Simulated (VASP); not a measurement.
Crystal: Pt.

```
Pt
1.0
     2.76067    0.00000    0.00000
    -1.38033    2.39081    0.00000
     0.00000    0.00000    4.79213
Pt
2
Cartesian
  1.3803 0.7969 3.5941
  0.0000 1.5939 1.1980
```

This isn't the form of Pt at room conditions, which is fcc.

| Property | Result |
| --- | --- |
| Program | VASP 6.6.1 |
| Task | relaxation of cell and atoms |
| Functional | LDA |
| Potentials or basis | VASP PAW LDA potentials, release 64 (Pt) |
| Cutoff | 500 eV |
| k mesh | 9 × 9 × 4 |
| Occupations | gaussian, width 0.1 eV |
| Spin | no spin polarisation |

At the start: pressure -15.2 GPa; volume 15.81 Å³/atom.

Problem. How do energy, volume and symmetry change on relaxing?

Solution. Over 6 steps the energy falls by 46.4 meV/atom and the volume is 14.90 Å³/atom (-5.8 %); space group P6_3/mmc (No. 194, to 0.1 Å) before and after.

The path:
```
step  energy change (eV)  largest force (eV/Å)  pressure (GPa)  volume (Å³)
   1              0.0000                0.0000          -15.24        31.63
   2              0.8546                0.0000           78.47        25.23
   3             -0.0921                0.0000           -1.18        29.92
   4             -0.0925                0.0000           -0.32        29.84
   5             -0.0925                0.0000            0.03        29.80
   6             -0.0927                0.0000            0.06        29.79
```

Final structure:
```yaml
crystal:
  lattice:
    - [2.70777, 0.00000, 0.00000]
    - [-1.35388, 2.34499, 0.00000]
    - [0.00000, 0.00000, 4.69171]
  atoms:
    - { symbol: Pt, position: [0.66667, 0.33333, 0.75000] }
    - { symbol: Pt, position: [0.33333, 0.66667, 0.25000] }
```

The LDA cell relaxation behind this (2 atoms in its input) needed 49 s of wall time on one MPI rank of Intel Xeon 8481C. Command: `mpirun -np 1 vasp_std > vasp.out`. The host was shared, so the time is rough.
